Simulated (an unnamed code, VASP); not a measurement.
# Two plane-wave programs on Zn5Se2S3

```
CELL_PARAMETERS angstrom
0.00000 -3.93195 0.00000
3.93195 0.00000 0.00000
-1.96597 1.96597 13.88756
ATOMIC_POSITIONS crystal
Zn 0.70224 0.70224 0.40448
Zn 0.29776 0.29776 0.59552
Zn 0.89348 0.89348 0.78695
Zn 0.50000 0.50000 0.00000
Zn 0.10652 0.10652 0.21305
Se 0.44678 0.94678 0.89356
Se 0.05322 0.55322 0.10644
S 0.25000 0.75000 0.50000
S 0.84562 0.34562 0.69124
S 0.65438 0.15438 0.30876
```

Alike in both runs: task single point; functional PBE; k mesh 4 × 4 × 4; occupations gaussian, width 0.1 eV; no spin polarisation.

|  | VASP | unnamed code |
| --- | --- | --- |
| version | VASP 6.6.1 | unnamed code |
| potentials or method | VASP PAW PBE potentials, release 64 (Zn, Se, S) | scalar-relativistic, plane waves, PAW |
| plane-wave cutoff (eV) | 520 | 420 |
| valence electrons in the cell | 90 | 110 |

```tsv
	VASP	unnamed code	unnamed code less VASP
gap on the k mesh at the Fermi level (eV)	1.53	1.53	-0.001
least direct gap on the mesh (eV)	1.53	1.53	-0.001
pressure (GPa)	0.3	0.1	-0.17
traceless stress, the component that is largest in VASP (GPa)	-0.23	-0.23	0.000
```

VASP's potentials hold 90 valence electrons a cell and the unnamed code's 110, so a difference there can come from the potentials and not from the codes.

Cost of the runs:

|  | VASP | unnamed code |
| --- | --- | --- |
| wall time | not given | 2.4 s |
| run on | 1 core | 4 threads |
| processor | Intel Xeon 6975P-C (Granite Rapids) | Intel Xeon 6975P-C (Granite Rapids) |
| launch command | `mpirun -np 1 vasp_std > vasp.out` | `dft run input.yaml --threads 4 --pin off --max-ram 8192MiB --backend cpu --events-out ev --progress --plain --runs-dir out` |

Each run was timed once on a shared host, so it is rough. A run may also have computed things that aren't shown. The unnamed code was a development build. These times show the scale of the cost.
